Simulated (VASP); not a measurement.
# GaSb in VASP: a series of runs, part 2 of 2

VASP 6.6.1.

### 4 Single point, PBE+D3(BJ)

This run uses another cell than the first one.

Contents of INCAR:

```
SYSTEM = GaSb
PREC = Accurate
ENCUT = 400
EDIFF = 1E-6
ISMEAR = 0
SIGMA = 0.01
LREAL = .FALSE.
LASPH = .TRUE.
NELM = 120
ALGO = Normal
ISIF = 2
LWAVE = .FALSE.
LCHARG = .TRUE.
LDIPOL = .TRUE.
IDIPOL = 3
DIPOL = 0.5 0.5 0.500
GGA = PE
IVDW = 12
LELF = .TRUE.
LVHAR = .TRUE.
LVACPOTAV = .TRUE.
NBANDS = 16
GGA_COMPAT = .FALSE.
NELMDL = -8
```

Contents of KPOINTS:

```
regular mesh
0
G
  9 9 1
  0 0 0
```

Contents of POSCAR:

```
GaSb
1.0
    4.1900000000      0.0000000000      0.0000000000
   -2.0950000000      3.6286464419      0.0000000000
    0.0000000000      0.0000000000     28.0000000000
Ga Sb
1 1
Direct
    0.3333333333      0.6666666667      0.5053928571
    0.6666666667      0.3333333333      0.4946071429
```

Run with:

```console
cat potpaw_PBE.64/Ga_d/POTCAR potpaw_PBE.64/Sb/POTCAR > POTCAR
mpirun -np 1 vasp_std > vasp.out
```

Wall time 87 s (1 thread of Intel Xeon 8481C, shared host); peak memory 0.38 GiB.

Results (log left out):

| Item | Value |
| --- | --- |
| Free energy | -6.5445 eV |
| Largest force | 0.614 eV/Å |
| Band gap on the k mesh | 0.87 eV (least direct gap 1.37 eV) |
| Dispersion energy per atom | -0.155 eV |

Forces in eV/Å, atoms in the order of the input:
```
Ga   0.000  0.000  0.614
Sb   0.000  0.000 -0.614
```

Levels at points of the mesh, in eV from the valence-band top:
```tsv
k point	band 5	band 6	band 7	band 8	band 9	band 10	band 11	band 12	band 13	band 14
(0.00, 0.00, 0.00)	-15.00	-10.90	-2.39	-0.50	-0.50	0.87	3.46	4.12	4.12	4.63
```

Caveat: spin-orbit coupling is left out, which moves the levels of the heavy elements.

### 5 Single point, PBE+D3(BJ)

This run uses another cell than the first one.

Contents of INCAR:

```
  PREC = Accurate
  ENCUT = 400
  EDIFF = 1E-6
  ISMEAR = 0
  SIGMA = 0.01
  LREAL = F
  LASPH = T
  NELM = 120
  ALGO = Normal
  ISIF = 2
  LWAVE = F
  LCHARG = F
  LDIPOL = T
  IDIPOL = 3
  DIPOL = 0.5 0.5 0.500
  GGA = PE
  IVDW = 12
  NBANDS = 16
  GGA_COMPAT = F
  NELMDL = -8
```

Contents of KPOINTS:

```
Automatic mesh
0
Gamma
  9 9 1
```

Contents of POSCAR:

```
GaSb
1.0
    4.6100000000      0.0000000000      0.0000000000
   -2.3050000000      3.9923771114      0.0000000000
    0.0000000000      0.0000000000     28.0000000000
Ga Sb
1 1
Direct
    0.3333333333      0.6666666667      0.5026964286
    0.6666666667      0.3333333333      0.4973035714
```

Potentials or basis: VASP PAW PBE potentials, release 64 (Ga_d, Sb).

Run with:

```console
cat potpaw_PBE.64/Ga_d/POTCAR potpaw_PBE.64/Sb/POTCAR > POTCAR
mpirun -np 1 vasp_std > vasp.out
```

OUTCAR:

```text
PREC = Accurate
   ENCUT = 400
   EDIFF = 1E-6
   ISMEAR = 0
   LREAL = F
   LASPH = T
   NELM = 120
   ISIF = 2
   GGA = PE
   IVDW = 12
   NELMDL = -8
 IVDW          = 12

 ion  position               nearest neighbor table
   1  0.333  0.667  0.503-   2 2.67   2 2.67   2 2.67
   2  0.667  0.333  0.497-   1 2.67   1 2.67   1 2.67

  LATTYP: Found a hexagonal cell.
 ALAT       =     4.6100000000
 C/A-ratio  =     6.0737527115

  Lattice vectors:

 A1 = (   4.6100000000,   0.0000000000,   0.0000000000)
[... 405 lines left out ...]

 Edisp (eV)   -0.24663

 E8    (eV) :    -0.1225

  FORCE on cell =-STRESS in cart. coord.  units (eV):
  Direction    XX          YY          ZZ          XY          YZ          ZX
  --------------------------------------------------------------------------------------
  -------------------------------------------------------------------------------------
  Total      -2.31802    -2.31802    -0.02660     0.00000     0.00000     0.00000
  in kB      -7.20670    -7.20670    -0.08270     0.00000     0.00000     0.00000
  external pressure =       -4.83 kB  Pullay stress =        0.00 kB

 VOLUME and BASIS-vectors are now :
 -----------------------------------------------------------------------------
  energy-cutoff  :      400.00
  volume of cell :      515.34
      direct lattice vectors                 reciprocal lattice vectors
     4.610000000  0.000000000  0.000000000     0.216919740  0.125238670  0.000000000
    -2.305000000  3.992377111  0.000000000     0.000000000  0.250477340  0.000000000
     0.000000000  0.000000000 28.000000000     0.000000000  0.000000000  0.035714286

 POSITION                                       TOTAL-FORCE (eV/Angst)
 -----------------------------------------------------------------------------------
     -0.00000      2.66158     14.07550         0.000000     -0.000000      0.216378
      2.30500      1.33079     13.92450         0.000000      0.000000     -0.216378
 -----------------------------------------------------------------------------------
    total drift:                                0.000001     -0.000001     -0.000508

  FREE ENERGIE OF THE ION-ELECTRON SYSTEM (eV)
  ---------------------------------------------------
  free  energy   TOTEN  =        -6.6170690489 eV

  energy  without entropy=       -6.6169297428  energy(sigma->0) =       -6.61699940

 vacuum level on the upper side and lower side of the slab         1.012         1.136
```

OSZICAR:

```text
N       E                     dE             d eps       ncg     rms          rms(c)
DAV:   1     0.643773079592E+02    0.64377E+02   -0.59434E+03   480   0.617E+02
DAV:   2    -0.147028152729E+01   -0.65848E+02   -0.64437E+02   472   0.148E+02
DAV:   3    -0.633251625225E+01   -0.48622E+01   -0.48489E+01   512   0.419E+01
[... 16 lines left out ...]
DAV:  20    -0.637042286125E+01   -0.14599E-04   -0.44944E-07   368   0.316E-03    0.637E-04
DAV:  21    -0.637043231506E+01   -0.94538E-05   -0.29707E-07   368   0.177E-03    0.294E-04
DAV:  22    -0.637043435296E+01   -0.20379E-05   -0.43913E-08   376   0.967E-04    0.145E-04
DAV:  23    -0.637043637364E+01   -0.20207E-05   -0.39322E-08   376   0.659E-04    0.884E-05
DAV:  24    -0.637043705782E+01   -0.68419E-06   -0.93054E-09   360   0.354E-04
   1 F= -.66170690E+01 E0= -.66169994E+01  d E =-.139306E-03
```

stdout:

```text
POSCAR found type information on POSCAR GaSb
 POSCAR found :  2 types and       2 ions
 scaLAPACK will be used
 LDA part: xc-table for (Slater+PW92), standard interpolation
 POSCAR, INCAR and KPOINTS ok, starting setup
 FFT: planning ... GRIDC
 FFT: planning ... GRID_SOFT
 FFT: planning ... GRID
 WAVECAR not read
 entering main loop
```

Wall time 2.2 min (1 thread of Intel Xeon 8481C, shared host); peak memory 0.42 GiB.

Results:

```yaml
Free_energy: -6.6171 eV
Largest_force: 0.216 eV/Å
Band_gap_on_the_k_mesh: zero (bands 9 and 10 overlap by 0.96 eV)
Dispersion_energy_per_atom: -0.123 eV
```

Forces in eV/Å, atoms in the order of the input:
```
Ga   0.000  0.000  0.216
Sb   0.000  0.000 -0.216
```

Caveat: spin-orbit coupling is left out, which moves the levels of the heavy elements.

### 6 Summary

```tsv
cell	gap on the mesh (eV)	largest force (eV/Å)
a = 4.023, b = 4.023, c = 28.000 Å, angles 90.0, 90.0, 120.0°, 2 atoms, atomic positions A	1.50	0.53
a = 4.190, b = 4.190, c = 28.000 Å, angles 90.0, 90.0, 120.0°, 2 atoms, atomic positions B	1.11	0.68
a = 4.190, b = 4.190, c = 28.000 Å, angles 90.0, 90.0, 120.0°, 2 atoms, atomic positions C	0.87	0.61
a = 4.610, b = 4.610, c = 28.000 Å, angles 90.0, 90.0, 120.0°, 2 atoms, atomic positions A	none	0.22
```

Alike in all rows: task single point; level PBE+D3(BJ); potentials or basis VASP PAW PBE potentials, release 64 (Ga_d, Sb); no spin polarisation; k mesh 9 × 9 × 1; cutoff (eV) 400; smearing gaussian 0.01 eV.

Caveats: spin-orbit coupling is left out, which moves the levels of the heavy elements.

Absolute energies hang on the potentials; compare differences alone.
